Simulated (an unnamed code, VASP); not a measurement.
**NaLi4Hg in VASP and in the unnamed code**

POSCAR

```
NaLi4Hg
1.0
    0.0000000000      3.5304681950      3.5304681950
    3.5304681950      0.0000000000      3.5304681950
    3.5304681950      3.5304681950      0.0000000000
Na Li Hg
1 4 1
Direct
    0.2500000000      0.2500000000      0.2500000000
    0.6257700000      0.1226900000      0.6257700000
    0.6257700000      0.6257700000      0.1226900000
    0.6257700000      0.6257700000      0.6257700000
    0.1226900000      0.6257700000      0.6257700000
    0.0000000000      0.0000000000      0.0000000000
```

The input INCAR.step1:

```
SYSTEM = NaLi4Hg
PREC = Accurate
ENCUT = 600
ISMEAR = 0
SIGMA = 0.1
LREAL = .False.
LASPH = .True.
NELM = 60
GGA = PE
ALGO = Normal
EDIFF = 1E-4
LWAVE = .True.
LCHARG = .False.
```

File INCAR.step2:

```
SYSTEM = NaLi4Hg
PREC = Accurate
ENCUT = 600
EDIFF = 1E-6
ISMEAR = 0
SIGMA = 0.1
LREAL = .False.
LASPH = .True.
NELM = 60
ALGO = Normal
ISIF = 3
LWAVE = .False.
LCHARG = .False.
METAGGA = R2SCAN
LMIXTAU = .True.
IBRION = 2
NSW = 90
EDIFFG = -0.04
ISTART = 1
```

File KPOINTS:

```
Automatic mesh
0
Gamma
  4 4 4
  0 0 0
```

Input for the unnamed code:

```yaml
crystal:
  lattice:
    - [0.0, 3.530468195, 3.530468195]
    - [3.530468195, 0.0, 3.530468195]
    - [3.530468195, 3.530468195, 0.0]
  atoms:
    - { symbol: Na, position: [0.25, 0.25, 0.25] }
    - { symbol: Li, position: [0.62577, 0.12269, 0.62577] }
    - { symbol: Li, position: [0.62577, 0.62577, 0.12269] }
    - { symbol: Li, position: [0.62577, 0.62577, 0.62577] }
    - { symbol: Li, position: [0.12269, 0.62577, 0.62577] }
    - { symbol: Hg, position: [0.0, 0.0, 0.0] }
basis:
  ecutwfc: 500
kpoints:
  mp_grid: { grid: [4, 4, 4] }
hamiltonian:
  xc: r2scan
scf:
  occupations: { method: gaussian, width: 0.1 }
  lower_state_search: "off"
output:
  forces: true
  stress: true
  eigenvalues: true
relax:
  adjacent_minimum: "off"
  f_tol: 0.04
  max_steps: 70
  cell: { stress_tol: 0.4 }
```

Alike in both runs: task relaxation of cell and atoms; functional r2SCAN; k mesh 4 × 4 × 4; occupations gaussian, width 0.1 eV; no spin polarisation.

```csv
,VASP,unnamed code
version,VASP 6.6.1,unnamed code
potentials or method,"VASP PAW PBE potentials, release 64 (Na_pv, Li_sv, Hg), cutoff 600 eV","scalar-relativistic, plane waves, PAW"
valence electrons in the cell,31,41
```

|  | VASP | unnamed code | unnamed code less VASP |
| --- | --- | --- | --- |
| gap on the k mesh at the Fermi level, each at its own relaxed structure (eV) | none | none | - |
| relaxed volume (Å³/atom) | 19.76 | 19.78 | +0.028 |
| relaxed cell length with the largest relative difference (Å) | 5.514 | 5.516 | +0.0026 |

VASP's potentials were made for PBE, not for r2SCAN. A gap of «none» marks a metal or a gap that the smearing closes. VASP's potentials hold 31 valence electrons a cell and the unnamed code's 41, so a difference there can come from the potentials and not from the codes.

The k mesh is coarse, so the values compare programs but aren't converged. Spin-orbit coupling is off throughout. Noted on VASP's run: the cutoff is short for stress, so the pressure is rough; the volume moved by over 15 %.

Time and hardware:

|  | VASP | unnamed code |
| --- | --- | --- |
| wall time | not given | 20 s |
| run on | 1 core | 1 thread |
| processor | Intel Xeon 6975P-C (Granite Rapids) | Intel Xeon 6975P-C (Granite Rapids) |
| launch command | `mpirun -np 1 vasp_std > vasp.out` | `dft run input.yaml --threads 1 --pin off --max-ram 2560MiB --backend cpu --events-out ev --progress --plain --runs-dir out` |

Each time is that of a single run on a host shared with other jobs, which can slow it. The unnamed code's time covers its whole relaxation, of 5 steps. The unnamed code was a development build.
